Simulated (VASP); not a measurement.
Write the native input for VASP 6.6.1 that does the following.

```yaml
Task: single point
Functional: PBE
Potentials_or_basis: VASP PAW PBE potentials, release 64 (Ba_sv, F)
Cutoff: 600 eV
k_mesh: 4 × 4 × 4
Occupations: gaussian, width 0.01 eV
Spin: no spin polarisation
Dipole_correction: no
Further_INCAR_settings: ALGO = Normal; EDIFF = 1e-06; NBANDS = 19
```

The structure of BaF2 lies in POSCAR:

```
BaF2
1.0
    0.0000000000      3.1281354095      3.1281354095
    3.1281354095      0.0000000000      3.1281354095
    3.1281354095      3.1281354095      0.0000000000
Ba F
1 2
Direct
    0.0000000000      0.0000000000      0.0000000000
    0.2500000000      0.2500000000      0.2500000000
    0.7500000000      0.7500000000      0.7500000000
```

This cell differs from its parent crystal: strain +1.0%.

These files were run (other wordings do the same):

INCAR

```
PREC = Accurate
ENCUT = 600
EDIFF = 1E-6
ISMEAR = 0
SIGMA = 0.01
LREAL = F
LASPH = T
NELM = 120
ALGO = Normal
ISIF = 2
LWAVE = F
LCHARG = F
GGA = PE
NBANDS = 19
GGA_COMPAT = F
```

KPOINTS

```
regular mesh
0
Gamma
  4 4 4
```

Potentials or basis: VASP PAW PBE potentials, release 64 (Ba_sv, F).

Run with:

```console
$ cat potpaw_PBE.64/Ba_sv/POTCAR potpaw_PBE.64/F/POTCAR > POTCAR
$ mpirun -np 1 vasp_std > vasp.out
```

Results of the run:

The pressure is 0.6 GPa and the band gap on the k mesh is 6.65 eV (least direct gap 6.71 eV).

Caveat: the k points lie up to 0.43 Å⁻¹ apart; the cell differs from its parent crystal (strain +1.0%); spin-orbit coupling is left out, which moves the levels of the heavy elements.

Run time: 17 s on 1 thread of Intel(R) Xeon(R) 6975P-C (Granite Rapids), on a shared host, peak memory 0.2 GiB.
